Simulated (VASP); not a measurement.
SnO2: single point with LDA

Crystal: SnO2.

```
Sn O
1.0
     4.56847    0.00000    0.00000
     0.00000    4.56895    0.00000
     0.00000    0.00000    3.08636
Sn O
2 4
Direct
  0.50000 0.50000 0.50000
  0.00000 0.00000 0.00000
  0.30599 0.25427 0.00000
  0.80599 0.24573 0.50000
  0.19401 0.75427 0.50000
  0.69401 0.74573 0.00000
```

This cell differs from its parent crystal: atoms shifted along a free coordinate.

```yaml
Program: VASP 6.6.1
Task: single point
Functional: LDA
Potentials_or_basis: VASP PAW LDA potentials, release 64 (Sn_d, O)
Cutoff: 520 eV
k_mesh: 6 × 6 × 8
Occupations: gaussian, width 0.05 eV
Spin: no spin polarisation
```

```json
{"Pressure": "32.0 GPa", "Largest force": "4.941 eV/Å", "Band gap on the k mesh": "2.26 eV"}
```

Forces in eV/Å, atoms in the order of the input:
```
Sn   0.000  0.000  0.000
Sn   0.000  0.000  0.000
O    3.609  3.376  0.000
O    3.609 -3.376  0.000
O   -3.609  3.376  0.000
O   -3.609 -3.376  0.000
```

Stress tensor (GPa, compression positive):
```
47.88  0.00  0.00
 0.00 29.97  0.00
 0.00  0.00 18.17
```

Levels at points of the mesh, in eV from the valence-band top:
| k point | band 22 | band 23 | band 24 | band 25 | band 26 | band 27 | band 28 | band 29 | band 30 | band 31 |
| --- | --- | --- | --- | --- | --- | --- | --- | --- | --- | --- |
| (0.00, 0.00, 0.00) | -0.98 | -0.81 | -0.71 | -0.60 | 0.00 | 2.26 | 6.60 | 6.67 | 7.98 | 10.14 |
| (0.50, 0.00, 0.00) | -2.57 | -1.01 | -1.01 | -0.39 | -0.39 | 5.71 | 5.71 | 8.62 | 8.62 | 11.12 |
| (0.00, 0.50, 0.00) | -2.14 | -1.00 | -1.00 | -0.29 | -0.29 | 5.52 | 5.52 | 7.68 | 7.68 | 12.05 |
| (0.50, 0.50, 0.00) | -2.56 | -1.18 | -1.18 | -0.67 | -0.67 | 6.68 | 6.68 | 8.37 | 8.37 | 12.47 |
| (0.00, 0.00, 0.50) | -3.24 | -1.85 | -1.85 | -1.09 | -1.09 | 7.03 | 7.03 | 9.67 | 9.67 | 11.16 |
| (0.50, 0.00, 0.50) | -1.64 | -1.36 | -1.36 | -0.14 | -0.14 | 7.43 | 7.43 | 7.97 | 7.97 | 11.73 |
| (0.00, 0.50, 0.50) | -2.06 | -0.82 | -0.82 | -0.67 | -0.67 | 7.58 | 7.58 | 7.94 | 7.94 | 11.14 |
| (0.50, 0.50, 0.50) | -1.36 | -0.67 | -0.67 | -0.59 | -0.59 | 4.58 | 4.58 | 9.95 | 9.95 | 11.16 |

Run time: 95 s on 1 thread of Intel Xeon 8481C (shared host), peak memory 0.25 GiB.

Caveat: the cell differs from its parent crystal (atoms shifted along a free coordinate); the stress differs along the axes, from 18 to 48 GPa; spin-orbit coupling is left out, which moves the levels of the heavy elements; forces of over 1 eV/Å act on the atoms, so gaps and moduli don't describe the material at rest.
